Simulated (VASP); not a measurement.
Write the native input for VASP 6.6.1 that does the following.

```yaml
Task: relaxation of cell and atoms
Functional: PBE
Potentials_or_basis: VASP PAW PBE potentials, release 64 (Pt, O, Se)
Cutoff: 600 eV
k_mesh: 12 × 12 × 1
Occupations: fermi-dirac, width 0.02 eV
Spin: no spin polarisation
Dipole_correction: yes
Further_INCAR_settings: ALGO = Normal; EDIFF = 1e-06; IBRION = 2; EDIFFG = -0.005; NSW = 80; ISIF = 3
```

The structure of PtSeO lies in POSCAR:

```
PtSeO
1.0
    3.3816526100      0.0000000000      0.0000000000
   -1.6908263050      2.9285970670      0.0000000000
    0.0000000000      0.0000000000     18.0000000000
Pt O Se
1 1 1
Direct
    0.0000000000      0.0000000000      0.5000000000
    0.3333333333      0.6666666667      0.5763385585
    0.6666666667      0.3333333333      0.4236614415
```

The input as run:

INCAR

```
SYSTEM = PtSeO
PREC = Accurate
ENCUT = 600
EDIFF = 1E-6
ISMEAR = -1
SIGMA = 0.02
LREAL = .False.
LASPH = .True.
NELM = 80
ALGO = Normal
ISIF = 3
LWAVE = .False.
LCHARG = .False.
LDIPOL = .True.
IDIPOL = 3
DIPOL = 0.5 0.5 0.500
GGA = PE
IBRION = 2
NSW = 80
EDIFFG = -0.005
```

KPOINTS

```
regular mesh
0
Gamma
  12 12 1
  0 0 0
```

Potentials or basis: VASP PAW PBE potentials, release 64 (Pt, O, Se).

Command:

```bash
$ cat potpaw_PBE.64/Pt/POTCAR potpaw_PBE.64/O/POTCAR potpaw_PBE.64/Se/POTCAR > POTCAR
$ mpirun -np 1 vasp_std > vasp.out
```

It gave:

The relaxed cell is a = 3.481 Å, b = 3.481 Å, c = 16.086 Å, α = 90.00°, β = 90.00°, γ = 120.00° and the space group after relaxing (to 0.1 Å) is P3m1 (No. 156). The energy gained by relaxing is 237.3 meV/atom and the ionic steps are 43. The largest force after relaxing is 0.003 eV/Å. The band gap on the k mesh is 0.84 eV (least direct gap 1.22 eV).

Caveat: spin-orbit coupling is left out, which moves the levels of the heavy elements.

Wall time 17 min on 1 thread of Intel(R) Xeon(R) 6975P-C (Granite Rapids), on a shared host, peak memory 0.4 GiB.
